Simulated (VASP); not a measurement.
# Si in VASP: further runs

Si is run at these levels: PBE; tasks: single point, relaxation of cell and atoms.

All numbers are computed with VASP 6.6.1; they aren't measurements. Logs are shortened: lines on timing, memory, paths and dates and some standing lists are left out, and cuts for length are marked.

## 1. The cell of the first run

The typed cell holds 2 atoms: a = 3.868 Å, b = 3.868 Å, c = 3.868 Å, α = 60.00°, β = 59.99°, γ = 60.00°.

## 2. Single point, PBE

File INCAR:

```
PREC     = Accurate       # precision mode
ENCUT    = 520            # plane-wave cutoff, eV
EDIFF    = 1E-6           # SCF threshold, eV
ISMEAR   = 0              # smearing method
SIGMA    = 0.02           # smearing width, eV
LREAL    = F              # projectors in reciprocal space
LASPH    = T              # aspherical terms in the spheres
NELM     = 80             # most SCF steps
ALGO     = Normal         # electronic algorithm
ISIF     = 2              # what is computed and relaxed
LWAVE    = F              # write WAVECAR
LCHARG   = T              # write CHGCAR
GGA      = PE             # functional
LELF     = T              # ELF
LVHAR    = T            
ISYM     = 0            
NBANDS   = 11             # bands
```

File KPOINTS:

```
Automatic mesh
0
Gamma
  8 8 8
```

File POSCAR:

```
Si
1.0
    0.0002279350      2.7353680959      2.7352950900
    2.7354284698      0.0000851060      2.7354379189
    2.7353217626      2.7354042177      0.0001918132
Si
2
Direct
    0.7498156580      0.7505585455      0.7499274525
    0.4999186706      0.5005236294      0.5000075348
```

Potentials or basis: VASP PAW PBE potentials, release 64 (Si).

Started as:

```sh
> cat potpaw_PBE.64/Si/POTCAR > POTCAR
> mpirun -np 1 vasp_std > vasp.out
```

OUTCAR:

```text
PREC = Accurate
   ENCUT = 520
   EDIFF = 1E-6
   ISMEAR = 0
   LREAL = F
   LASPH = T
   NELM = 80
   ISIF = 2
   GGA = PE
   ISYM = 0

 ion  position               nearest neighbor table
   1  0.750  0.751  0.750-   2 2.37   2 2.37   2 2.37   2 2.37
   2  0.500  0.501  0.500-   1 2.37   1 2.37   1 2.37   1 2.37

IMPORTANT INFORMATION: All symmetrisations will be switched off!
NOSYMM: (Re-)initialisation of all symmetry stuff for point group C_1.

----------------------------------------------------------------------------------------

                                     Primitive cell

  volume of cell :      40.9299

  direct lattice vectors                    reciprocal lattice vectors
     0.000227935  2.735368096  2.735295090    -0.182813136  0.182794806  0.182806817
     2.735428470  0.000085106  2.735437919     0.182790772 -0.182798079  0.182787726
     2.735321763  2.735404218  0.000191813     0.182805034  0.182789978 -0.182810090

  length of vectors
     3.868343043  3.868486723  3.868387444     0.316627409  0.316605364  0.316621834

  position of ions in fractional coordinates (direct lattice)
     0.749815658  0.750558545  0.749927453
     0.499918671  0.500523629  0.500007535

  ion indices of the primitive-cell ions
   primitive index   ion index
                 1           1
                 2           2

----------------------------------------------------------------------------------------

 KPOINTS: Automatic mesh

Automatic generation of k-mesh.
 Grid dimensions read from file:
 generate k-points for:    8    8    8

 Generating k-lattice:

  Cartesian coordinates                     Fractional coordinates (reciprocal lattice)
    -0.022851642  0.022849351  0.022850852     0.125000000  0.000000000  0.000000000
     0.022848846 -0.022849760  0.022848466     0.000000000  0.125000000  0.000000000
     0.022850629  0.022848747 -0.022851261     0.000000000  0.000000000  0.125000000

  Length of vectors
     0.039578426  0.039575671  0.039577729

  Shift w.r.t. Gamma in fractional coordinates (k-lattice)
     0.000000000  0.000000000  0.000000000

 Subroutine IBZKPT returns following result:
 ===========================================

 Found    260 irreducible k-points:

 Following reciprocal coordinates:
            Coordinates               Weight
  0.000000  0.000000  0.000000      1.000000
  0.125000  0.000000 -0.000000      2.000000
  0.000000 -0.000000  0.125000      2.000000
  0.250000  0.000000 -0.000000      2.000000
  0.000000 -0.000000  0.250000      2.000000
  0.375000  0.000000 -0.000000      2.000000
[... 16 lines left out ...]
 -0.125000  0.125000  0.000000      2.000000
 -0.125000 -0.125000 -0.250000      2.000000
 [... further k-points ...]
   k-points           NKPTS =    260   k-points in BZ     NKDIM =    260   number of bands    NBANDS=     11
   number of dos      NEDOS =    301   number of ions     NIONS =      2
   total plane-waves  NPLWV =  27000
   dimension x,y,z NGX =    30 NGY =   30 NGZ =   30
   dimension x,y,z NGXF=    60 NGYF=   60 NGZF=   60
   ions per type =               2
   NGX,Y,Z   is equivalent  to a cutoff of  12.89, 12.89, 12.89 a.u.
   NGXF,Y,Z  is equivalent  to a cutoff of  25.79, 25.78, 25.79 a.u.
 SYSTEM =  unknown system
   PREC   = accura    normal or accurate (medium, high low for compatibility)
   ISTART =      0    job   : 0-new  1-cont  2-samecut
   ICHARG =      2    charge: 1-file 2-atom 10-const
   ISPIN  =      1    spin polarized calculation?
   LNONCOLLINEAR =      F non collinear calculations
   LSORBIT =      F    spin-orbit coupling
   LASPH  =      T    aspherical Exc in radial PAW
   ENCUT  =  520.0 eV  38.22 Ry    6.18 a.u.   7.19  7.19  7.19*2*pi/ulx,y,z
   NELM   =     80;   NELMIN=  2; NELMDL= -5     # of ELM steps
   EDIFF  = 0.1E-05   stopping-criterion for ELM
   LREAL  =      F    real-space projection
   EDIFFG = 0.1E-04   stopping-criterion for IOM
   NSW    =      0    number of steps for IOM
   IBRION =     -1    ionic relax: 0-MD 1-quasi-New 2-CG
   NFREE  =      0    steps in history (QN), initial steepest desc. (CG)
   ISIF   =      2    stress and relaxation
   ISYM   =      0    0-nonsym 1-usesym 2-fastsym
   POTIM  = 0.5000    time-step for ionic-motion
   TEBEG  =    0.0;   TEEND  =   0.0 temperature during run
   PSTRESS=    0.0 pullay stress
   NELECT =       8.0000    total number of electrons
   NUPDOWN=      -1.0000    fix difference up-down
   EMIN   =  10.00;   EMAX   =-10.00  energy-range for DOS
   EFERMI =   0.00;   METHOD = LEGACY
   ISMEAR =     0;   SIGMA  =   0.02  broadening in eV -4-tet -1-fermi 0-gaus
   EFERMI_NEDOS =   21; number of points for ismear=-14 and -15
   IALGO  =     38    algorithm
   IMIX   =      4    mixing-type and parameters
     AMIX     =   0.40;   BMIX     =  1.00
     AMIX_MAG =   1.60;   BMIX_MAG =  1.00
  volume/ion in A,a.u.               =      20.46       138.10
  Fermi-wavevector in a.u.,A,eV,Ry     =   0.950075  1.795381 12.281194  0.902642
  Thomas-Fermi vector in A             =   2.078418
   LORBIT       =      0    0 simple, 1 ext, 2 COOP (PROOUT), +10 PAW based schemes
   GGA     = PE    functional components
   LHFCALC =     F    Hartree Fock is set to
   AEXX    =    0.0000 exact exchange contribution
   IVDW    =     0    specifies the selected vdW correction
   LEPSILON=     F    determine dielectric tensor
   LRPA    =     F    only Hartree local field effects (RPA)
 non-spin polarized calculation
 Gauss-broadening in eV      SIGMA  =   0.02
  energy-cutoff  :      520.00
  volume of cell :       40.93
 maximum number of plane-waves:      1124
 NGX is ok and might be reduce to    30
   NGX = 15   NGY = 15   NGZ = 15

 number of electron       8.0000001 magnetization

 Free energy of the ion-electron system (eV)
  ---------------------------------------------------
  ext. energy  EPLUGINS =         0.00000000
  ---------------------------------------------------
  free energy    TOTEN  =       -10.84607396 eV

  energy without entropy =      -10.84607396  energy(sigma->0) =      -10.84607396

 E-fermi :   5.7072     XC(G=0):  -9.3226

 val. band max:        5.6098554595   @ k =   0.0000   0.0000   0.0000
 cond. band min:       6.2587440944   @ k =  -0.0000   0.3750   0.3750
 fundamental gap:      0.6488886350
 Fermi energy:         5.7071702921

 k-point     1 :       0.0000    0.0000    0.0000
  band No.  band energies     occupation
      1      -6.2008      2.00000
      2       5.6043      2.00000
      3       5.6075      2.00000
      4       5.6099      2.00000
      5       8.1627      0.00000
      6       8.1632      0.00000
      7       8.1639      0.00000
      8       8.7296      0.00000
      9      13.3150      0.00000
     10      13.3156      0.00000
     11      13.4803      0.00000

 k-point     2 :       0.1250    0.0000   -0.0000
  band No.  band energies     occupation
      1      -6.0005      2.00000
      2       4.0182      2.00000
      3       5.3227      2.00000
      4       5.3258      2.00000
      5       8.0460      0.00000
      6       8.5779      0.00000
      7       8.5787      0.00000
      8      10.1321      0.00000
      9      12.8428      0.00000
     10      12.8430      0.00000
     11      14.2559      0.00000

 k-point     3 :       0.0000   -0.0000    0.1250
  band No.  band energies     occupation
      1      -6.0005      2.00000
      2       4.0178      2.00000
      3       5.3227      2.00000
      4       5.3262      2.00000
      5       8.0462      0.00000
      6       8.5779      0.00000
      7       8.5788      0.00000
      8      10.1319      0.00000
      9      12.8428      0.00000
     10      12.8430      0.00000
     11      14.2558      0.00000

 k-point     4 :       0.2500    0.0000   -0.0000
  band No.  band energies     occupation
      1      -5.4166      2.00000
      2       1.7239      2.00000
      3       4.8607      2.00000
      4       4.8634      2.00000
      5       7.5618      0.00000
      6       9.0948      0.00000
      7       9.0966      0.00000
      8      12.3507      0.00000
      9      12.7932      0.00000
     10      12.7948      0.00000
     11      14.5331      0.00000

 k-point     5 :       0.0000   -0.0000    0.2500
  band No.  band energies     occupation
      1      -5.4166      2.00000
      2       1.7236      2.00000
      3       4.8608      2.00000
      4       4.8638      2.00000
      5       7.5621      0.00000
      6       9.0949      0.00000
      7       9.0968      0.00000
      8      12.3505      0.00000
      9      12.7930      0.00000
     10      12.7948      0.00000
     11      14.5332      0.00000

 k-point     6 :       0.3750    0.0000   -0.0000
  band No.  band energies     occupation
      1      -4.5430      2.00000
      2      -0.2589      2.00000
      3       4.5383      2.00000
      4       4.5408      2.00000
      5       7.1972      0.00000
      6       9.0581      0.00000
      7       9.0604      0.00000
      8      13.4412      0.00000
      9      14.1436      0.00000
     10      14.1460      0.00000
     11      15.1117      0.00000

 k-point     7 :      -0.0000   -0.0000    0.3750
  band No.  band energies     occupation
      1      -4.5430      2.00000
      2      -0.2591      2.00000
      3       4.5384      2.00000
      4       4.5412      2.00000
      5       7.1975      0.00000
      6       9.0582      0.00000
      7       9.0607      0.00000
      8      13.4415      0.00000
      9      14.1432      0.00000
     10      14.1460      0.00000
     11      15.1115      0.00000

 k-point     8 :       0.5000    0.0000   -0.0000
  band No.  band energies     occupation
      1      -3.9247      2.00000
      2      -1.2557      2.00000
      3       4.4278      2.00000
      4       4.4302      2.00000
      5       7.0690      0.00000
      6       8.9547      0.00000
      7       8.9571      0.00000
      8      13.3065      0.00000
      9      16.1001      0.00000
     10      16.1016      0.00000
     11      16.7833      0.00000
[... 141 lines left out ...]
 k-point    19 :      -0.3750    0.1250    0.0000
  band No.  band energies     occupation
      1      -4.0746      2.00000
      2      -0.6849      2.00000
      3       3.1877      2.00000
      4       4.3650      2.00000
      5       7.9161      0.00000
      6       9.2131      0.00000
      7       9.4699      0.00000
      8      13.4302      0.00000
      9      13.6646      0.00000
     10      14.7386      0.00000
     11      16.6786      0.00000

 k-point    20 :      -0.1250   -0.1250    0.5000
  band No.  band energies     occupation
      1      -4.0746      2.00000
      2      -0.6852      2.00000
      3       3.1869      2.00000
      4       4.3663      2.00000
      5       7.9170      0.00000
      6       9.2137      0.00000
      7       9.4690      0.00000
      8      13.4312      0.00000
      9      13.6655      0.00000
     10      14.7376      0.00000
     11      16.6771      0.00000

 k-point    21 :      -0.2500    0.1250    0.0000
  band No.  band energies     occupation
      1      -4.9752      2.00000
      2       1.0289      2.00000
      3       3.3421      2.00000
      4       4.8456      2.00000
      5       8.2587      0.00000
      6       9.2672      0.00000
      7       9.4409      0.00000
      8      11.8145      0.00000
      9      12.0833      0.00000
     10      15.3468      0.00000
     11      15.5610      0.00000

 k-point    22 :      -0.1250   -0.1250   -0.3750
  band No.  band energies     occupation
      1      -4.9752      2.00000
      2       1.0283      2.00000
      3       3.3415      2.00000
      4       4.8471      2.00000
      5       8.2595      0.00000
      6       9.2664      0.00000
      7       9.4416      0.00000
      8      11.8152      0.00000
      9      12.0841      0.00000
     10      15.3462      0.00000
     11      15.5588      0.00000

 k-point    23 :      -0.1250    0.1250    0.0000
  band No.  band energies     occupation
      1      -5.6707      2.00000
      2       2.9337      2.00000
      3       4.0199      2.00000
      4       5.3167      2.00000
      5       8.5714      0.00000
      6       8.7155      0.00000
      7       8.9361      0.00000
      8      11.0316      0.00000
      9      11.9631      0.00000
     10      13.5702      0.00000
     11      15.2577      0.00000

 k-point    24 :      -0.1250   -0.1250   -0.2500
  band No.  band energies     occupation
      1      -5.6707      2.00000
      2       2.9324      2.00000
      3       4.0199      2.00000
      4       5.3184      2.00000
      5       8.5725      0.00000
      6       8.7150      0.00000
      7       8.9369      0.00000
      8      11.0315      0.00000
      9      11.9633      0.00000
     10      13.5687      0.00000
     11      15.2571      0.00000

 [... further k-points ...]

------------------------ aborting loop because EDIFF is reached ----------------------------------------

  FORCE on cell =-STRESS in cart. coord.  units (eV):
  Direction    XX          YY          ZZ          XY          YZ          ZX
  --------------------------------------------------------------------------------------
  -------------------------------------------------------------------------------------
  Total       -0.0221347     -0.0228832     -0.0222203      0.0005530      0.0006499      0.0013961
  in kB       -0.8664486     -0.8957493     -0.8698018      0.0216463      0.0254391      0.0546500
  external PRESSURE =      -0.8773332 kB  Pullay stress =       0.0000000 kB

 VOLUME and BASIS-vectors are now :
 -----------------------------------------------------------------------------
  energy-cutoff  :      520.00
  volume of cell :       40.93
      direct lattice vectors                 reciprocal lattice vectors
     0.000227935  2.735368096  2.735295090    -0.182813136  0.182794806  0.182806817
     2.735428470  0.000085106  2.735437919     0.182790772 -0.182798079  0.182787726
     2.735321763  2.735404218  0.000191813     0.182805034  0.182789978 -0.182810090

 POSITION                                       TOTAL-FORCE (eV/Angst)
 -----------------------------------------------------------------------------------
      4.10456      4.10244      4.10422         0.001452      0.005430      0.002030
      2.73694      2.73523      2.73667        -0.001452     -0.005430     -0.002030
 -----------------------------------------------------------------------------------
    total drift:                               -0.000006      0.000002     -0.000005

  FREE ENERGIE OF THE ION-ELECTRON SYSTEM (eV)
  ---------------------------------------------------
  free  energy   TOTEN  =       -10.8460739555 eV

  energy  without entropy=      -10.8460739555  energy(sigma->0) =      -10.84607396
```

It took 2.4 min on 1 thread of Oxide Virtual Turin-like, shared host; peak memory 0.19 GiB.

Results:

```yaml
Free_energy: -10.8461 eV
Pressure: -0.1 GPa
Largest_force: 0.006 eV/Å
Band_gap_on_the_k_mesh: 0.65 eV (least direct gap 2.55 eV)
```

Forces on the atoms (eV/Å):
```
Si   0.001  0.005  0.002
Si  -0.001 -0.005 -0.002
```

Levels at points of the mesh, in eV from the valence-band top:
```csv
k point,band 1,band 2,band 3,band 4,band 5,band 6,band 7,band 8,band 9
"(0.00, 0.00, 0.00)",-11.81,-0.01,0.00,0.00,2.55,2.55,2.55,3.12,7.71
"(0.50, 0.00, 0.00)",-9.53,-6.87,-1.18,-1.18,1.46,3.34,3.35,7.70,10.49
"(0.00, 0.00, 0.50)",-9.53,-6.87,-1.18,-1.18,1.46,3.34,3.35,7.70,10.49
"(0.00, 0.50, 0.00)",-9.53,-6.87,-1.18,-1.18,1.46,3.35,3.35,7.70,10.49
"(0.50, 0.50, 0.50)",-9.53,-6.87,-1.18,-1.18,1.46,3.35,3.35,7.70,10.49
"(0.50, 0.50, 0.00)",-7.75,-7.75,-2.79,-2.79,0.75,0.75,9.92,9.93,10.90
"(0.50, 0.00, 0.50)",-7.75,-7.74,-2.80,-2.79,0.75,0.75,9.92,9.93,10.90
"(0.00, 0.50, 0.50)",-7.75,-7.75,-2.79,-2.79,0.75,0.75,9.92,9.93,10.90
```

A k mesh can miss the band edges.

(Continued in part 2 of 2.)
